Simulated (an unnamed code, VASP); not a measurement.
**GaN in VASP and in the unnamed code**

```
Ga N
1.0
     3.19657    0.00000    0.00000
    -1.59828    2.76831    0.00000
     0.00000    0.00000    5.20861
Ga N
2 2
Direct
  0.66667 0.33333 0.49919
  0.33333 0.66667 0.99919
  0.66667 0.33333 0.87581
  0.33333 0.66667 0.37581
```

Alike in both runs: functional PBE; dispersion D3(BJ); k mesh 12 × 12 × 6; occupations gaussian, width 0.02 eV; no spin polarisation.

The unnamed code relaxed the structure, and its values are those at the end. VASP's run is a single point on that final structure, the one shown.

|  | VASP | unnamed code |
| --- | --- | --- |
| version | VASP 6.6.1 | unnamed code |
| potentials or method | VASP PAW PBE potentials, release 64 (Ga_d, N) | scalar-relativistic, plane waves, PAW |
| plane-wave cutoff (eV) | 600 | 420 |
| valence electrons in the cell | 36 | 36 |

```csv
,VASP,unnamed code,unnamed code less VASP
gap on the k mesh at the Fermi level (eV),1.85,1.84,-0.008
least direct gap on the mesh (eV),1.85,1.84,-0.008
pressure (GPa),0.0,0.0,+0.04
```

How long it took:

- unnamed code: 20 s of wall time on 2 threads of an Intel Xeon 6975P-C (Granite Rapids), started by `dft run input.yaml --threads 2 --pin off --max-ram 5120MiB --backend cpu --events-out ev --progress --plain --runs-dir out`.

Each time is that of a single run on a host shared with other jobs, which can slow it. The unnamed code's time covers its whole relaxation, of 7 steps. The unnamed code was a development build.
